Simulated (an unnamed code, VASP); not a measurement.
**BeMo in VASP and in the unnamed code**

Contents of INCAR:

```
SYSTEM = BeMo
  PREC = Accurate
  ENCUT = 600
  EDIFF = 1E-6
  ISMEAR = 0
  SIGMA = 0.1
  LREAL = .False.
  LASPH = .True.
  NELM = 100
  ALGO = Normal
  ISIF = 3
  LWAVE = .False.
  LCHARG = .False.
  GGA = PE
  IBRION = 2
  NSW = 100
  EDIFFG = -0.01
```

Contents of KPOINTS:

```
Automatic mesh
0
Gamma
  20 20 20
  0 0 0
```

File POSCAR:

```
BeMo
1.0
    2.8861445203      0.0000000000      0.0000000000
    0.0000000000      2.8861445203      0.0000000000
    0.0000000000      0.0000000000      2.8861445203
Be Mo
1 1
Direct
    0.0000000000      0.0000000000      0.0000000000
    0.5000000000      0.5000000000      0.5000000000
```

Input for the unnamed code:

```yaml
crystal:
  lattice:
    - [2.8861445203, 0.0, 0.0]
    - [0.0, 2.8861445203, 0.0]
    - [0.0, 0.0, 2.8861445203]
  atoms:
    - { symbol: Be, position: [0.0, 0.0, 0.0] }
    - { symbol: Mo, position: [0.5, 0.5, 0.5] }
basis:
  ecutwfc: 420
kpoints:
  mp_grid: { grid: [20, 20, 20] }
hamiltonian:
  xc: pbe
scf:
  occupations: { method: gaussian, width: 0.1 }
output:
  forces: true
  stress: true
  eigenvalues: true
relax:
  adjacent_minimum: "off"
  f_tol: 0.01
  max_steps: 80
  cell: { stress_tol: 0.05 }
```

Alike in both runs: task relaxation of cell and atoms; functional PBE; k mesh 20 × 20 × 20; occupations gaussian, width 0.1 eV; no spin polarisation.

```csv
,VASP,unnamed code
version,VASP 6.6.1,unnamed code
potentials or method,"VASP PAW PBE potentials, release 64 (Be, Mo_sv)","scalar-relativistic, plane waves, PAW"
plane-wave cutoff (eV),600,420
valence electrons in the cell,16,16
```

|  | VASP | unnamed code | unnamed code less VASP |
| --- | --- | --- | --- |
| gap on the k mesh at the Fermi level, each at its own relaxed structure (eV) | none | none | - |
| relaxed volume (Å³/atom) | 12.03 | 12.01 | -0.016 |
| relaxed length of the cell vector where the two differ most in proportion (Å) | 2.887 | 2.886 | -0.0013 |

A gap of «none» marks a metal or a gap that the smearing closes.

How long it took:

- unnamed code: 28 s of wall time on 1 thread of an Arm Neoverse N1, started by `dft run input.yaml --threads 1 --pin off --max-ram 2560MiB --backend cpu --events-out ev --progress --plain --runs-dir out`.

Each time is that of a single run on a shared host, so it is rough. The unnamed code's time covers its whole relaxation, of 4 steps. The unnamed code was a development build.
